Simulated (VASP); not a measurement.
A run of VASP 6.6.1:

POSCAR

```
Ti3H
1.0
    3.9752377532      0.0000000000      0.0000000000
    0.0000000000      3.9752377532      0.0000000000
    0.0000000000      0.0000000000      3.9752377532
Ti H
3 1
Direct
    0.0000000000      0.5000000000      0.5000000000
    0.5000000000      0.0000000000      0.5000000000
    0.5000000000      0.5000000000      0.0000000000
    0.5000000000      0.5000000000      0.5000000000
```

Contents of INCAR.step1:

```
SYSTEM = Ti3H
ALGO     = Normal         ! electronic algorithm
EDIFF    = 1E-7           ! SCF threshold, eV
ENCUT    = 520            ! plane-wave cutoff, eV
GGA      = PE             ! functional
ISIF     = 2              ! what is computed and relaxed
ISMEAR   = 0              ! smearing method
LASPH    = .TRUE.         ! aspherical terms in the spheres
LCHARG   = .TRUE.         ! write CHGCAR
LMAXMIX  = 4              ! l up to which the mixer works
LREAL    = .FALSE.        ! projectors in reciprocal space
LWAVE    = .FALSE.        ! write WAVECAR
NBANDS   = 26             ! bands
NELM     = 60             ! most SCF steps
PREC     = Accurate       ! precision mode
SIGMA    = 0.1            ! smearing width, eV
```

Contents of KPOINTS.step1:

```
k-points
0
G
  12 12 12
  0 0 0
```

File INCAR.step2:

```
SYSTEM = Ti3H
ALGO     = Normal         ! electronic algorithm
EDIFF    = 1E-7           ! SCF threshold, eV
ENCUT    = 520            ! plane-wave cutoff, eV
GGA      = PE             ! functional
ICHARG   = 11             ! starting density
ISIF     = 2              ! what is computed and relaxed
ISMEAR   = -5             ! smearing method
LASPH    = .TRUE.         ! aspherical terms in the spheres
LCHARG   = .FALSE.        ! write CHGCAR
LMAXMIX  = 4              ! l up to which the mixer works
LORBIT   = 10             ! projections on sites
LREAL    = .FALSE.        ! projectors in reciprocal space
LWAVE    = .FALSE.        ! write WAVECAR
NEDOS    = 2001           ! points of the DOS
NELM     = 60             ! most SCF steps
PREC     = Accurate       ! precision mode
SIGMA    = 0.1            ! smearing width, eV
```

The input KPOINTS.step2:

```
k-points
0
G
  18 18 18
  0 0 0
```

Potentials or basis: VASP PAW PBE potentials, release 64 (Ti_sv, H).

The run is started by

```bash
$ cat potpaw_PBE.64/Ti_sv/POTCAR potpaw_PBE.64/H/POTCAR > POTCAR
$ cp INCAR.step1 INCAR
$ cp KPOINTS.step1 KPOINTS
$ mpirun -np 1 vasp_std > vasp.out
$ cp INCAR.step2 INCAR
$ cp KPOINTS.step2 KPOINTS
$ mpirun -np 1 vasp_std > vasp.out
```

Hardware: 1 thread of Intel(R) Xeon(R) 6975P-C (Granite Rapids), on a shared host.

Estimate the wall time of this run.

It took 3.2 min on 1 thread of Intel(R) Xeon(R) 6975P-C (Granite Rapids), with other jobs on the host, peak memory 0.35 GiB. Counts: k points 220.
